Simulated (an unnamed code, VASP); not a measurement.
# W2C in VASP and in the unnamed code

The input INCAR:

```
PREC = Accurate
ENCUT = 600
EDIFF = 1E-6
ISMEAR = -1
SIGMA = 0.05
LREAL = False
LASPH = True
NELM = 120
ALGO = Normal
ISIF = 2
LWAVE = False
LCHARG = True
GGA = PE
LELF = True
LVHAR = True
NBANDS = 23
GGA_COMPAT = False
```

The input KPOINTS:

```
Automatic mesh
0
Gamma
  10 10 6
```

Contents of POSCAR:

```
W2C
1.0
    3.0285534524      0.0000000000      0.0000000000
   -1.5142767262      2.6228042265      0.0000000000
    0.0000000000      0.0000000000      4.6151982490
W C
2 1
Direct
    0.6666666667      0.3333333333      0.2536690000
    0.3333333333      0.6666666667      0.7463310000
    0.0000000000      0.0000000000      0.0000000000
```

File input.yaml:

```yaml
crystal:
  lattice:
    - [3.0285534524, 0.0, 0.0]
    - [-1.5142767262, 2.6228042265, 0.0]
    - [0.0, 0.0, 4.615198249]
  atoms:
    - { symbol: W, position: [0.6666666667, 0.3333333333, 0.253669] }
    - { symbol: W, position: [0.3333333333, 0.6666666667, 0.746331] }
    - { symbol: C, position: [0.0, 0.0, 0.0] }
kpoints:
  mp_grid: { grid: [10, 10, 6] }
scf:
  occupations: { method: fermi_dirac, width: 0.05 }
hamiltonian:
  xc: pbe
  pseudopotentials: { kind: all_electron, lapw: { basis_error: 0.001 } }
output:
  forces: true
  stress: true
  eigenvalues: true
```

Change from the starting cell: volume scaled by 0.96.

Alike in both runs: task single point; functional PBE; k mesh 10 × 10 × 6; occupations fermi-dirac, width 0.05 eV; no spin polarisation.

|  | VASP | unnamed code |
| --- | --- | --- |
| version | VASP 6.6.1 | unnamed code |
| potentials or method | VASP PAW PBE potentials, release 64 (W_sv, C), cutoff 600 eV | all-electron LAPW, scalar-relativistic |

VASP gave:

- gap on the k mesh at the Fermi level (eV): none
- pressure (GPa): 13.8
- traceless stress, the component that is largest in VASP (GPa): 1.39
- rms of the force components (eV/Å): 0.204

Problem. Which values does the unnamed code return?

Solution. gap on the k mesh at the Fermi level (eV): none; pressure (GPa): 12.9; traceless stress, the component that is largest in VASP (GPa): 1.40; rms of the force components (eV/Å): 0.179.

Atom by atom the forces differ by 0.024 eV/Å (rms over components). A gap of «none» marks a metal or a gap that the smearing closes. The unnamed code ran all-electron here, and VASP with PAW potentials.

Spin-orbit coupling is off throughout.

Time and hardware:

- unnamed code: 59 s of wall time on 2 threads of an AMD EPYC 7R43 (Zen 3), started by `dft run input.yaml --threads 2 --pin off --max-ram 5120MiB --backend cpu --events-out ev --progress --plain --runs-dir out`.

Each time is that of a single run on a shared host, so it is rough. A run may also have computed things that aren't shown. The unnamed code was a development build. These times show the scale of the cost.
